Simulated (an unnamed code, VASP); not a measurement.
**SiRu: VASP beside the unnamed code**

```
Ru Si
1.0
     2.95450    0.00000    0.00000
     0.00000    2.95450    0.00000
     0.00000    0.00000    2.95450
Ru Si
1 1
Direct
  0.00000 0.00000 0.00000
  0.50000 0.50000 0.50000
```

Change from the starting cell: volume scaled by 1.04.

Alike in both runs: task single point; functional LDA; k mesh 9 × 9 × 9; occupations fermi-dirac, width 0.05 eV; no spin polarisation.

|  | VASP | unnamed code |
| --- | --- | --- |
| version | VASP 6.6.1 | unnamed code |
| potentials or method | VASP PAW LDA potentials, release 64 (Ru_pv, Si), cutoff 500 eV | all-electron LAPW, scalar-relativistic |

The unnamed code gave:

* gap on the k mesh at the Fermi level (eV): none
* pressure (GPa): -15.5

Problem. What did VASP give for the same quantities?

Solution. gap on the k mesh at the Fermi level (eV): none; pressure (GPa): -15.0.

LDA's correlation is that of Perdew and Zunger in VASP and of Perdew and Wang (1992) in the unnamed code. A gap of «none» marks a metal or a gap that the smearing closes. The unnamed code ran all-electron here, and VASP with PAW potentials.

Cost of the runs:

- unnamed code: 10 s of wall time on 1 thread of an Arm Neoverse N1, started by `dft run input.yaml --threads 1 --pin off --max-ram 3072MiB --backend cpu --events-out ev --progress --plain --runs-dir out`.

Each time is that of a single run on a shared host, so it is rough. A time includes anything else that the run computed. The unnamed code was a development build.
